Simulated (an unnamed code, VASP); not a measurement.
## Mo16S31 in VASP and in the unnamed code

```
CELL_PARAMETERS angstrom
6.32000 0.00000 0.00000
0.00000 10.94656 0.00000
-1.58000 -0.91221 12.30000
ATOMIC_POSITIONS crystal
Mo 0.00040 0.00009 0.99985
Mo 0.50050 0.00010 0.00055
Mo 0.25040 0.25010 0.00055
Mo 0.37090 0.12249 0.50177
Mo 0.75068 0.25010 0.00052
Mo 0.88047 0.12254 0.50171
Mo 0.50062 0.50027 0.00084
Mo 0.62422 0.37293 0.49545
Mo 0.00055 0.50024 0.00085
Mo 0.12452 0.37104 0.49720
Mo 0.75063 0.75035 0.00077
Mo 0.87426 0.62481 0.49625
Mo 0.25048 0.75036 0.00074
Mo 0.37414 0.62477 0.49619
Mo 0.12561 0.87962 0.50217
Mo 0.62556 0.87805 0.50134
S 0.59332 0.03069 0.37404
S 0.33758 0.27283 0.37073
S 0.46841 0.15630 0.87330
S 0.84798 0.27283 0.37051
S 0.96862 0.15647 0.87291
S 0.59217 0.53076 0.36824
S 0.71858 0.40649 0.87341
S 0.09239 0.52854 0.36972
S 0.21857 0.40644 0.87342
S 0.84681 0.78908 0.37356
S 0.96851 0.65619 0.87346
S 0.33984 0.78905 0.37359
S 0.46860 0.65621 0.87348
S 0.21884 0.90614 0.87300
S 0.71816 0.90605 0.87308
S 0.15739 0.05301 0.62913
S 0.65765 0.05630 0.62886
S 0.40909 0.30078 0.62499
S 0.53261 0.17743 0.12784
S 0.90417 0.30072 0.62500
S 0.03253 0.17673 0.12766
S 0.65598 0.55074 0.62291
S 0.78253 0.42717 0.12795
S 0.15599 0.55106 0.62254
S 0.28260 0.42722 0.12794
S 0.90992 0.80086 0.62675
S 0.03262 0.67776 0.12821
S 0.40412 0.80103 0.62664
S 0.53251 0.67781 0.12811
S 0.28173 0.92815 0.12795
S 0.78333 0.92813 0.12801
```

Alike in both runs: task single point; functional PBE; k mesh 2 × 1 × 1; occupations gaussian, width 0.05 eV; collinear spin.

|  | VASP | unnamed code |
| --- | --- | --- |
| version | VASP 6.6.1 | unnamed code |
| potentials or method | VASP PAW PBE potentials, release 64 (Mo_sv, S) | scalar-relativistic, plane waves, PAW |
| plane-wave cutoff (eV) | 520 | 420 |
| valence electrons in the cell | 410 | 410 |

|  | VASP | unnamed code | unnamed code less VASP |
| --- | --- | --- | --- |
| gap on the k mesh at the Fermi level (eV) | 0.43 | 0.42 | -0.012 |
| rms of the force components (eV/Å) | 0.012 | 0.009 | -0.0026 |
| net moment per atom (μB) | 0.00 | 0.00 | 0.000 |

Atom by atom the forces differ by 0.007 eV/Å (rms over components). The unnamed code's warnings: seeded moment not kept.

The k mesh is coarse, so the values compare programs but aren't converged.

Time and hardware:

|  | VASP | unnamed code |
| --- | --- | --- |
| wall time | not given | 265 s |
| run on | 1 MPI rank | 4 threads |
| processor | AMD EPYC 7R13 (Zen 3) | Arm Neoverse N1 |
| GPUs | 1 NVIDIA H100 GPU | none |
| launch command | `mpirun -np 1 vasp_std > vasp.out` | `dft run input.yaml --threads 4 --pin off --max-ram 10240MiB --backend cpu --events-out ev --progress --plain --runs-dir out` |

Each run was timed once on a shared host, so it is rough. A time includes anything else that the run computed. The unnamed code was a development build.
